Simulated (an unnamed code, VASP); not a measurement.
# SrVO3: VASP beside the unnamed code

INCAR

```
PREC = Accurate
ENCUT = 600
EDIFF = 1E-6
ISMEAR = -1
SIGMA = 0.1
LREAL = False
LASPH = True
NELM = 120
ALGO = Normal
ISIF = 2
LWAVE = False
LCHARG = True
GGA = PE
LELF = True
LVHAR = True
NBANDS = 28
GGA_COMPAT = False
```

KPOINTS

```
Automatic mesh
0
Gamma
  9 9 9
```

The input POSCAR:

```
SrVO3
1.0
    3.8769090000      0.0000000000      0.0000000000
    0.0000000000      3.8769090000      0.0000000000
    0.0000000000      0.0000000000      3.8769090000
Sr V O
1 1 3
Direct
    0.5000000000      0.5000000000      0.5000000000
    0.0000000000      0.0000000000      0.0000000000
    0.5000000000      0.0000000000      0.0000000000
    0.0000000000      0.5000000000      0.0000000000
    0.0000000000      0.0000000000      0.5000000000
```

Input for the unnamed code:

```yaml
crystal:
  lattice:
    - [3.876909, 0.0, 0.0]
    - [0.0, 3.876909, 0.0]
    - [0.0, 0.0, 3.876909]
  atoms:
    - { symbol: Sr, position: [0.5, 0.5, 0.5] }
    - { symbol: V, position: [0.0, 0.0, 0.0] }
    - { symbol: O, position: [0.5, 0.0, 0.0] }
    - { symbol: O, position: [0.0, 0.5, 0.0] }
    - { symbol: O, position: [0.0, 0.0, 0.5] }
  symmetry: { tolerance: 0.0003 }
kpoints:
  mp_grid: { grid: [9, 9, 9], shift: [0, 0, 0] }
  band_path:
    path:
      - [0.0, 0.0, 0.0]
      - [0.0, 0.5, 0.0]
      - [0.5, 0.5, 0.0]
      - [0.0, 0.0, 0.0]
      - [0.5, 0.5, 0.5]
      - [0.0, 0.5, 0.0]
    npoints: 10
magnetization:
  spin_polarized: false
scf:
  occupations: { method: fermi_dirac }
  lower_state_search: "off"
  max_iter: 200
hamiltonian:
  pseudopotentials: { kind: paw }
  xc: pbe
basis:
  ecutwfc: 420
  fft_grid_basis: typed
output:
  forces: true
  stress: true
  eigenvalues: true
  bader: true
  populations: true
  elf: true
  write_potential: true
  volumetric_format: npy
  dos:
    e_range: [-12, 8]
    de: 0.05
    projected: { site_lists: { O: [O], Sr: [Sr], V: [V] } }
checkpoint:
  read: saved_state
```

Alike in both runs: task single point; functional PBE; k mesh 9 × 9 × 9; no spin polarisation.

```csv
,VASP,unnamed code
version,VASP 6.6.1,unnamed code
potentials or method,"VASP PAW PBE potentials, release 64 (Sr_sv, V_sv, O)",PAW plane waves
plane-wave cutoff (eV),600,420
occupations,"fermi-dirac, width 0.1 eV",fermi-dirac
valence electrons in the cell,41,41
```

VASP gave:

```
pressure (GPa) : -1.8
```

Question: Which values does the unnamed code return?

Answer: Pressure (GPa): -2.4.
